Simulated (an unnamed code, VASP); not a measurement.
## One calculation of CrAgSe2, two programs

```
Cr Ag Se
1.0
     1.84100    1.06290    7.07667
    -1.84100    1.06290    7.07667
     0.00000   -2.12580    7.07667
Cr Ag Se
1 1 2
Direct
  0.00000 0.00000 0.00000
  0.14800 0.14800 0.14800
  0.26400 0.26400 0.26400
  0.72500 0.72500 0.72500
```

Alike in both runs: task single point; functional LDA; k mesh 6 × 6 × 6; occupations gaussian, width 0.05 eV; collinear spin; Hubbard terms Cr d U = 5.0 eV, J = 0.9 eV.

|  | VASP | unnamed code |
| --- | --- | --- |
| version | VASP 6.6.1 | unnamed code |
| potentials or method | VASP PAW LDA potentials, release 64 (Cr_pv, Ag, Se), cutoff 520 eV | scalar-relativistic, plane waves, PAW |
| valence electrons in the cell | 35 | 65 |

The unnamed code gave:

```
gap on the k mesh at the Fermi level (eV)                     : 0.02
least direct gap on the mesh (eV)                             : 0.03
pressure (GPa)                                                : -1.9
traceless stress, the component that is largest in VASP (GPa) : -1.78
rms of the force components (eV/Å)                            : 0.732
net moment per atom (μB)                                      : 0.75
size of the moment on the site where the two differ most (μB) : 2.97
```

Q: Estimate VASP's values.

A: gap on the k mesh at the Fermi level (eV): 0.36; least direct gap on the mesh (eV): 1.10; pressure (GPa): -1.7; traceless stress, the component that is largest in VASP (GPa): -1.39; rms of the force components (eV/Å): 0.747; net moment per atom (μB): 0.75; size of the moment on the site where the two differ most (μB): 3.07.

LDA's correlation is that of Perdew and Zunger in VASP and of Perdew and Wang (1992) in the unnamed code. Site moments also hang on the region over which each program counts them. The programs project onto different local orbitals, so the same U acts differently, and such runs can settle in different states. Atom by atom the forces differ by 0.028 eV/Å (rms over components). VASP's potentials hold 35 valence electrons a cell and the unnamed code's 65, so a difference there can come from the potentials and not from the codes. The unnamed code's warnings: filled band counts differ across k points, stress scf threshold loose.

Run times:

- unnamed code: 29 s of wall time on 2 threads of an Arm Neoverse V1, started by `dft run input.yaml --threads 2 --pin off --max-ram 3072MiB --backend cpu --events-out ev --progress --plain --runs-dir out`.

Each time is that of a single run on a host shared with other jobs, which can slow it. A time includes anything else that the run computed. The unnamed code was a development build. These times show the scale of the cost.
